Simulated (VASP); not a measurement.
Input of a VASP 6.6.1 run:

Contents of INCAR:

```
PREC     = Accurate       # precision mode
ENCUT    = 500            # plane-wave cutoff, eV
EDIFF    = 1E-6           # SCF threshold, eV
ISMEAR   = 0              # smearing method
SIGMA    = 0.05           # smearing width, eV
LREAL    = False          # projectors in reciprocal space
LASPH    = True           # aspherical terms in the spheres
NELM     = 120            # most SCF steps
ALGO     = Normal         # electronic algorithm
ISIF     = 2              # what is computed and relaxed
LWAVE    = False          # write WAVECAR
LCHARG   = True           # write CHGCAR
GGA      = PE             # functional
LELF     = True           # ELF
LVHAR    = True         
NBANDS   = 15             # bands
GGA_COMPAT= False
```

KPOINTS

```
regular mesh
0
Gamma
  4 4 4
```

File POSCAR:

```
RaSe
1.0
    0.0000000000      3.7644123224      3.7644123224
    3.7644123224      0.0000000000      3.7644123224
    3.7644123224      3.7644123224      0.0000000000
Ra Se
1 1
Direct
    0.0000000000      0.0000000000      0.0000000000
    0.2500000000      0.2500000000      0.2500000000
```

Potentials or basis: VASP PAW PBE potentials, release 64 (Ra_sv, Se).

The run is started by

```console
$ cat potpaw_PBE.64/Ra_sv/POTCAR potpaw_PBE.64/Se/POTCAR > POTCAR
$ mpirun -np 1 vasp_std > vasp.out
```

Problem. Estimate the pressure.

Solution. 0.0 GPa.

Problem. Estimate the band gap on the k mesh.

Solution. 1.98 eV (least direct gap 2.60 eV).

Caveat: spin-orbit coupling is left out, which moves the levels of the heavy elements. A k mesh can miss the band edges.

Run time: the PBE single point behind this (2 atoms in its input) took 33 s on one MPI rank of Intel Xeon Platinum 8259CL (Skylake/Cascade Lake). The host was shared, so the time is rough.
